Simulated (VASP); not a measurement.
# BeCdO2 (P4/nmm) in VASP: single point with PBE

Aim: the single point of BeCdO2 with PBE.

Program: VASP 6.6.1. These are calculated values, not measurements. Logs are shortened: lines on timing, memory, paths and dates and some standing lists are left out, and cuts for length are marked.

**1. The cell of the first run**

Symmetry: P4/nmm, No. 129, tetragonal system. The conventional cell has a = 4.140 Å, b = 4.140 Å, c = 5.197 Å, α = 90.00°, β = 90.00°, γ = 90.00°. Within 2.1 Å of Be (site symmetry 4mm) lie 5 O at 1.57 to 2.09 Å. Cd (site symmetry -4m2) has 6 O at 2.19 to 2.60 Å and 4 Cd at 2.93 Å and 4 Be at 3.09 Å within 3.1 Å. Within 2.1 Å of O (site symmetry 4mm) lie 1 Be at 1.57 Å. O (site symmetry -4m2) has 4 Be at 2.09 Å and 2 Cd at 2.60 Å and 4 O at 2.79 Å within 2.8 Å.

**2. Single point, PBE**

INCAR reads:

```
ALGO     = Normal         # electronic algorithm
EDIFF    = 1E-6           # SCF threshold, eV
ENCUT    = 700            # plane-wave cutoff, eV
GGA      = PE             # functional
GGA_COMPAT= F            
ISIF     = 2              # what is computed and relaxed
ISMEAR   = 0              # smearing method
LASPH    = T              # aspherical terms in the spheres
LCHARG   = F              # write CHGCAR
LREAL    = F              # projectors in reciprocal space
LWAVE    = F              # write WAVECAR
NBANDS   = 44             # bands
NELM     = 120            # most SCF steps
PREC     = Accurate       # precision mode
SIGMA    = 0.1            # smearing width, eV
```

KPOINTS reads:

```
k-points
0
Gamma
  6 6 4
```

POSCAR reads:

```
BeCdO2
1.0
    4.1403278465      0.0000000000      0.0000000000
    0.0000000000      4.1403278465      0.0000000000
    0.0000000000      0.0000000000      5.1968100967
Be Cd O
2 2 4
Direct
    0.0000000000      0.5000000000      0.4406103506
    0.5000000000      0.0000000000      0.5593896494
    0.0000000000      0.0000000000      0.0000000000
    0.5000000000      0.5000000000      0.0000000000
    0.5000000000      0.0000000000      0.8609257179
    0.0000000000      0.5000000000      0.1390742821
    0.0000000000      0.0000000000      0.5000000000
    0.5000000000      0.5000000000      0.5000000000
```

Potentials or basis: VASP PAW PBE potentials, release 64 (Be, Cd_sv_GW, O).

On the command line:

```sh
> cat potpaw_PBE.64/Be/POTCAR potpaw_PBE.64/Cd_sv_GW/POTCAR potpaw_PBE.64/O/POTCAR > POTCAR
> mpirun -np 1 vasp_std > vasp.out
```

OUTCAR:

```text
EDIFF = 1E-6
   ENCUT = 700
   GGA = PE
   ISIF = 2
   ISMEAR = 0
   LASPH = T
   LREAL = F
   NELM = 120
   PREC = Accurate

 ion  position               nearest neighbor table
   1  0.000  0.500  0.441-   6 1.57   7 2.09   8 2.09   7 2.09   8 2.09
   2  0.500  0.000  0.559-   5 1.57   7 2.09   8 2.09   8 2.09   7 2.09
   3  0.000  0.000  0.000-   5 2.19   6 2.19   6 2.19   5 2.19
   4  0.500  0.500  0.000-   5 2.19   6 2.19   5 2.19   6 2.19
   5  0.500  0.000  0.861-   2 1.57   3 2.19   4 2.19   4 2.19   3 2.19
   6  0.000  0.500  0.139-   1 1.57   3 2.19   4 2.19   3 2.19   4 2.19
   7  0.000  0.000  0.500-   1 2.09   2 2.09   1 2.09   2 2.09
   8  0.500  0.500  0.500-   1 2.09   2 2.09   2 2.09   1 2.09

  LATTYP: Found a simple tetragonal cell.
 ALAT       =     4.1403278465
 C/A-ratio  =     1.2551687425

  Lattice vectors:

 A1 = (   4.1403278465,   0.0000000000,   0.0000000000)
 A2 = (   0.0000000000,   4.1403278465,   0.0000000000)
 A3 = (   0.0000000000,   0.0000000000,   5.1968100967)

Analysis of symmetry for initial positions (statically):
=====================================================================
 Subroutine PRICEL returns:
 Original cell was already a primitive cell.

 Routine SETGRP: Setting up the symmetry group for a
 simple tetragonal supercell.

 Subroutine GETGRP returns: Found 16 space group operations
 (whereof  8 operations were pure point group operations)
 out of a pool of 16 trial point group operations.

The static configuration has the point symmetry D_2d.
 The point group associated with its full space group is D_4h.

Analysis of symmetry for dynamics (positions and initial velocities):
=====================================================================
 Subroutine PRICEL returns:
 Original cell was already a primitive cell.

 Routine SETGRP: Setting up the symmetry group for a
 simple tetragonal supercell.

 Subroutine GETGRP returns: Found 16 space group operations
 (whereof  8 operations were pure point group operations)
 out of a pool of 16 trial point group operations.

The dynamic configuration has the point symmetry D_2d.
 The point group associated with its full space group is D_4h.

 Subroutine INISYM returns: Found 16 space group operations
 (whereof  8 operations are pure point group operations),
 and found     1 'primitive' translations

----------------------------------------------------------------------------------------

                                     Primitive cell

  volume of cell :      89.0854

  direct lattice vectors                    reciprocal lattice vectors
     4.140327846  0.000000000  0.000000000     0.241526767  0.000000000  0.000000000
     0.000000000  4.140327846  0.000000000     0.000000000  0.241526767  0.000000000
     0.000000000  0.000000000  5.196810097     0.000000000  0.000000000  0.192425735

  length of vectors
     4.140327846  4.140327846  5.196810097     0.241526767  0.241526767  0.192425735

  position of ions in fractional coordinates (direct lattice)
     0.000000000  0.500000000  0.440610351
     0.500000000  0.000000000  0.559389649
     0.000000000  0.000000000  0.000000000
     0.500000000  0.500000000  0.000000000
     0.500000000  0.000000000  0.860925718
     0.000000000  0.500000000  0.139074282
     0.000000000  0.000000000  0.500000000
     0.500000000  0.500000000  0.500000000

  ion indices of the primitive-cell ions
   primitive index   ion index
                 1           1
                 2           2
                 3           3
                 4           4
                 5           5
                 6           6
                 7           7
                 8           8

----------------------------------------------------------------------------------------

 KPOINTS: k-points

Automatic generation of k-mesh.
 Grid dimensions read from file:
 generate k-points for:    6    6    4

 Generating k-lattice:

  Cartesian coordinates                     Fractional coordinates (reciprocal lattice)
     0.040254461  0.000000000  0.000000000     0.166666667  0.000000000  0.000000000
     0.000000000  0.040254461  0.000000000     0.000000000  0.166666667  0.000000000
     0.000000000  0.000000000  0.048106434     0.000000000  0.000000000  0.250000000

  Length of vectors
     0.040254461  0.040254461  0.048106434

  Shift w.r.t. Gamma in fractional coordinates (k-lattice)
     0.000000000  0.000000000  0.000000000

 Subroutine IBZKPT returns following result:
 ===========================================

 Found     30 irreducible k-points:

 Following reciprocal coordinates:
            Coordinates               Weight
  0.000000  0.000000  0.000000      1.000000
  0.166667  0.000000  0.000000      4.000000
  0.333333  0.000000  0.000000      4.000000
  0.500000  0.000000  0.000000      2.000000
  0.166667  0.166667  0.000000      4.000000
  0.333333  0.166667  0.000000      8.000000
[... 16 lines left out ...]
  0.333333  0.000000  0.500000      4.000000
  0.500000  0.000000  0.500000      2.000000
 [... further k-points ...]
   k-points           NKPTS =     30   k-points in BZ     NKDIM =     30   number of bands    NBANDS=     44
   number of dos      NEDOS =    301   number of ions     NIONS =      8
   total plane-waves  NPLWV =  62208
   dimension x,y,z NGX =    36 NGY =   36 NGZ =   48
   dimension x,y,z NGXF=    72 NGYF=   72 NGZF=   96
   ions per type =               2   2   4
   NGX,Y,Z   is equivalent  to a cutoff of  14.46, 14.46, 15.36 a.u.
   NGXF,Y,Z  is equivalent  to a cutoff of  28.91, 28.91, 30.71 a.u.
 SYSTEM =  unknown system
   PREC   = accura    normal or accurate (medium, high low for compatibility)
   ISTART =      0    job   : 0-new  1-cont  2-samecut
   ICHARG =      2    charge: 1-file 2-atom 10-const
   ISPIN  =      1    spin polarized calculation?
   LNONCOLLINEAR =      F non collinear calculations
   LSORBIT =      F    spin-orbit coupling
   LASPH  =      T    aspherical Exc in radial PAW
   ENCUT  =  700.0 eV  51.45 Ry    7.17 a.u.   8.93  8.93 11.21*2*pi/ulx,y,z
   NELM   =    120;   NELMIN=  2; NELMDL= -5     # of ELM steps
   EDIFF  = 0.1E-05   stopping-criterion for ELM
   LREAL  =      F    real-space projection
   EDIFFG = 0.1E-04   stopping-criterion for IOM
   NSW    =      0    number of steps for IOM
   IBRION =     -1    ionic relax: 0-MD 1-quasi-New 2-CG
   NFREE  =      0    steps in history (QN), initial steepest desc. (CG)
   ISIF   =      2    stress and relaxation
   ISYM   =      2    0-nonsym 1-usesym 2-fastsym
   POTIM  = 0.5000    time-step for ionic-motion
   TEBEG  =    0.0;   TEEND  =   0.0 temperature during run
   PSTRESS=    0.0 pullay stress
   NELECT =      68.0000    total number of electrons
   NUPDOWN=      -1.0000    fix difference up-down
   EMIN   =  10.00;   EMAX   =-10.00  energy-range for DOS
   EFERMI =   0.00;   METHOD = LEGACY
   ISMEAR =     0;   SIGMA  =   0.10  broadening in eV -4-tet -1-fermi 0-gaus
   EFERMI_NEDOS =   21; number of points for ismear=-14 and -15
   IALGO  =     38    algorithm
   IMIX   =      4    mixing-type and parameters
     AMIX     =   0.40;   BMIX     =  1.00
     AMIX_MAG =   1.60;   BMIX_MAG =  1.00
  volume/ion in A,a.u.               =      11.14        75.15
  Fermi-wavevector in a.u.,A,eV,Ry     =   1.496152  2.827317 30.456242  2.238471
  Thomas-Fermi vector in A             =   2.608205
   LORBIT       =      0    0 simple, 1 ext, 2 COOP (PROOUT), +10 PAW based schemes
   GGA     = PE    functional components
   LHFCALC =     F    Hartree Fock is set to
   AEXX    =    0.0000 exact exchange contribution
   IVDW    =     0    specifies the selected vdW correction
   LEPSILON=     F    determine dielectric tensor
   LRPA    =     F    only Hartree local field effects (RPA)
 non-spin polarized calculation
 Gauss-broadening in eV      SIGMA  =   0.10
  energy-cutoff  :      700.00
  volume of cell :       89.09
 maximum number of plane-waves:      3792
 NGX is ok and might be reduce to    36

 number of electron      68.0000012 magnetization

 Free energy of the ion-electron system (eV)
  ---------------------------------------------------
  ext. energy  EPLUGINS =         0.00000000
  ---------------------------------------------------
  free energy    TOTEN  =       -39.15244597 eV

  energy without entropy =      -39.15244597  energy(sigma->0) =      -39.15244597

 E-fermi :   4.4448     XC(G=0): -11.0622

 val. band max:        4.0790207295   @ k =   0.5000   0.5000   0.5000
 cond. band min:       4.7996548268   @ k =   0.0000   0.0000   0.0000
 fundamental gap:      0.7206340972
 Fermi energy:         4.4447679965

 k-point     1 :       0.0000    0.0000    0.0000
  band No.  band energies     occupation
      1     -96.7900      2.00000
      2     -96.7843      2.00000
      3     -57.9153      2.00000
      4     -57.9153      2.00000
      5     -57.8722      2.00000
      6     -57.8722      2.00000
[... 36 lines left out ...]
     43      14.8871      0.00000
     44      15.6710      0.00000

 k-point     2 :       0.1667    0.0000    0.0000
  band No.  band energies     occupation
      1     -96.7897      2.00000
      2     -96.7848      2.00000
      3     -57.9125      2.00000
      4     -57.9124      2.00000
      5     -57.8752      2.00000
      6     -57.8751      2.00000
[... 36 lines left out ...]
     43      14.8551      0.00000
     44      15.2698      0.00000

 k-point     3 :       0.3333    0.0000    0.0000
  band No.  band energies     occupation
      1     -96.7886      2.00000
      2     -96.7858      2.00000
      3     -57.9049      2.00000
      4     -57.9045      2.00000
      5     -57.8834      2.00000
      6     -57.8830      2.00000
[... 976 lines left out ...]
     43      14.5243      0.00000
     44      15.4455      0.00000

 k-point    24 :       0.5000    0.0000    0.5000
  band No.  band energies     occupation
      1     -96.7872      2.00000
      2     -96.7872      2.00000
      3     -57.8943      2.00000
      4     -57.8943      2.00000
      5     -57.8937      2.00000
      6     -57.8937      2.00000
[... 36 lines left out ...]
     43      14.4061      0.00000
     44      14.4066      0.00000

 [... further k-points ...]

------------------------ aborting loop because EDIFF is reached ----------------------------------------

  FORCE on cell =-STRESS in cart. coord.  units (eV):
  Direction    XX          YY          ZZ          XY          YZ          ZX
  --------------------------------------------------------------------------------------
  -------------------------------------------------------------------------------------
  Total       -0.0266902     -0.0266902     -0.1036111      0.0000000      0.0000000      0.0000000
  in kB       -0.4800157     -0.4800157     -1.8634190      0.0000000      0.0000000      0.0000000
  external PRESSURE =      -0.9411501 kB  Pullay stress =       0.0000000 kB

 VOLUME and BASIS-vectors are now :
 -----------------------------------------------------------------------------
  energy-cutoff  :      700.00
  volume of cell :       89.09
      direct lattice vectors                 reciprocal lattice vectors
     4.140327846  0.000000000  0.000000000     0.241526767  0.000000000  0.000000000
     0.000000000  4.140327846  0.000000000     0.000000000  0.241526767  0.000000000
     0.000000000  0.000000000  5.196810097     0.000000000  0.000000000  0.192425735

 POSITION                                       TOTAL-FORCE (eV/Angst)
 -----------------------------------------------------------------------------------
      0.00000      2.07016      2.28977        -0.000000     -0.000000      0.017245
      2.07016      0.00000      2.90704        -0.000000     -0.000000     -0.017245
      0.00000      0.00000      0.00000        -0.000000     -0.000000      0.000000
      2.07016      2.07016      0.00000         0.000000      0.000000      0.000000
      2.07016      0.00000      4.47407         0.000000     -0.000000      0.011008
      0.00000      2.07016      0.72274        -0.000000      0.000000     -0.011008
      0.00000      0.00000      2.59841        -0.000000     -0.000000      0.000000
      2.07016      2.07016      2.59841        -0.000000     -0.000000      0.000000
 -----------------------------------------------------------------------------------
    total drift:                                0.000000      0.000000     -0.000000

  FREE ENERGIE OF THE ION-ELECTRON SYSTEM (eV)
  ---------------------------------------------------
  free  energy   TOTEN  =       -39.1524459692 eV

  energy  without entropy=      -39.1524459666  energy(sigma->0) =      -39.15244597
```

Wall time 2.9 min (1 thread of AMD EPYC 7R13 (Zen 3), shared host); peak memory 0.32 GiB.

What came out:

| Quantity | Value |
| --- | --- |
| Free energy | -39.1524 eV |
| Pressure | -0.1 GPa |
| Largest force | 0.017 eV/Å |
| Band gap on the k mesh | 0.72 eV (least direct gap 1.23 eV) |

Forces on the atoms (eV/Å):
```
Be   0.000  0.000  0.017
Be   0.000  0.000 -0.017
Cd   0.000  0.000  0.000
Cd   0.000  0.000  0.000
O    0.000  0.000  0.011
O    0.000  0.000 -0.011
O    0.000  0.000  0.000
O    0.000  0.000  0.000
```

Levels at points of the mesh, in eV from the valence-band top:
| k point | band 30 | band 31 | band 32 | band 33 | band 34 | band 35 | band 36 | band 37 | band 38 | band 39 |
| --- | --- | --- | --- | --- | --- | --- | --- | --- | --- | --- |
| (0.00, 0.00, 0.00) | -2.26 | -1.10 | -0.99 | -0.51 | -0.51 | 0.72 | 4.52 | 5.36 | 5.69 | 8.65 |
| (0.50, 0.00, 0.00) | -1.64 | -1.38 | -1.38 | -1.26 | -1.26 | 4.06 | 4.06 | 6.36 | 6.36 | 9.38 |
| (0.50, 0.50, 0.00) | -2.83 | -0.13 | -0.13 | -0.07 | -0.07 | 5.59 | 5.59 | 6.22 | 6.22 | 7.57 |
| (0.00, 0.00, 0.50) | -1.63 | -1.63 | -0.74 | -0.72 | -0.72 | 3.03 | 3.22 | 5.77 | 6.97 | 7.78 |
| (0.50, 0.00, 0.50) | -1.83 | -1.69 | -1.69 | -0.22 | -0.22 | 4.47 | 4.47 | 5.49 | 5.49 | 9.39 |
| (0.50, 0.50, 0.50) | -1.66 | -0.09 | -0.09 | 0.00 | 0.00 | 4.48 | 4.48 | 6.58 | 6.58 | 6.87 |

Caveat: semilocal functionals underestimate gaps, and a narrow one can read as zero.
